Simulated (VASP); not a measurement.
Input of a VASP 6.6.1 run:

INCAR

```
ALGO = Normal
EDIFF = 1E-8
ENCUT = 600
GGA = PS
IBRION = 6
ISIF = 3
ISMEAR = 0
LASPH = True
LCHARG = False
LREAL = False
LWAVE = False
NBANDS = 17
NELM = 60
NFREE = 2
NSW = 1
POTIM = 0.015
PREC = Accurate
SIGMA = 0.01
```

KPOINTS

```
k-points
0
Gamma
  8 8 8
```

File POSCAR:

```
TePb
1.0
    0.0000000000      3.2213304674      3.2213304674
    3.2213304674      0.0000000000      3.2213304674
    3.2213304674      3.2213304674      0.0000000000
Te Pb
1 1
Direct
    0.5000000000      0.5000000000      0.5000000000
    0.0000000000      0.0000000000      0.0000000000
```

Potentials or basis: VASP PAW PBE potentials, release 64 (Te, Pb_d).

The run is started by

```bash
$ cat potpaw_PBE.64/Te/POTCAR potpaw_PBE.64/Pb_d/POTCAR > POTCAR
$ mpirun -np 1 vasp_std > vasp.out
```

Task: Estimate the elastic constants C11, C12, C44.

Result: 127, 5, 15 GPa.

Task: What does it give for the Voigt bulk modulus?

Result: 45 GPa.

Task: What does it give for the highest phonon frequency at Γ, LO-TO splitting left out?

Result: 42 cm⁻¹.

Phonon frequencies in cm⁻¹ (negative: imaginary):
```csv
q point,frequencies
"(0.000, 0.000, 0.000)",0 0 0 42 42 42
```

Caveat: the PAW data sets were made with another functional, which shifts forces and pressure a little.

Timing: the PBEsol elastic-constant run behind this (2 atoms in its input) took 28 min of wall time on one MPI rank of Intel Xeon Platinum 8375C (Ice Lake). The host was shared with other jobs, which can slow a run.
